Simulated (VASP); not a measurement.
Runs of VASP 6.6.1 on AlN. The cells are those of the table. 

```csv
cell,gap on the mesh (eV),pressure (GPa),largest force (eV/Å)
"a = 3.114, b = 3.114, c = 11.215 Å, angles 84.7, 87.3, 60.0°, 8 atoms",(b),-4.1,2.21
"a = 3.114, b = 3.114, c = 11.242 Å, angles 83.4, 86.7, 60.0°, 8 atoms",0.27,-4.0,2.20
"a = 3.114, b = 3.114, c = 11.179 Å, angles 87.3, 88.7, 60.0°, 8 atoms",0.42,-4.1,2.23
"a = 3.114, b = 3.114, c = 11.194 Å, angles 86.0, 88.0, 60.0°, 8 atoms",(a),-4.1,2.22
```

Alike in all rows: task single point; level PBEsol; potentials or basis VASP PAW PBE potentials, release 64 (Al, N); no spin polarisation; k mesh 8 × 8 × 3; cutoff (eV) 600; smearing gaussian 0.05 eV.

Q: Fill in the values left out.

A: (a) 0.37; (b) 0.32.

Caveats: semilocal functionals underestimate gaps, and a narrow one can read as zero; the PAW data sets were made with another functional, which shifts forces and pressure a little; the stress differs along the axes, from -9 to -1 GPa (at least some runs); the stress differs along the axes, from -8 to -1 GPa (at least some runs); the stress differs along the axes, from -10 to -1 GPa (at least some runs).

A k mesh can miss the band edges.

Timing: 4 timed runs behind this (PBEsol single point; inputs of 8 atoms) took 5.8 to 11 min of wall time each, on one MPI rank of virtual AMD Turin. Launch command: `mpirun -np 1 vasp_std > vasp.out`. The hosts were shared with other jobs.
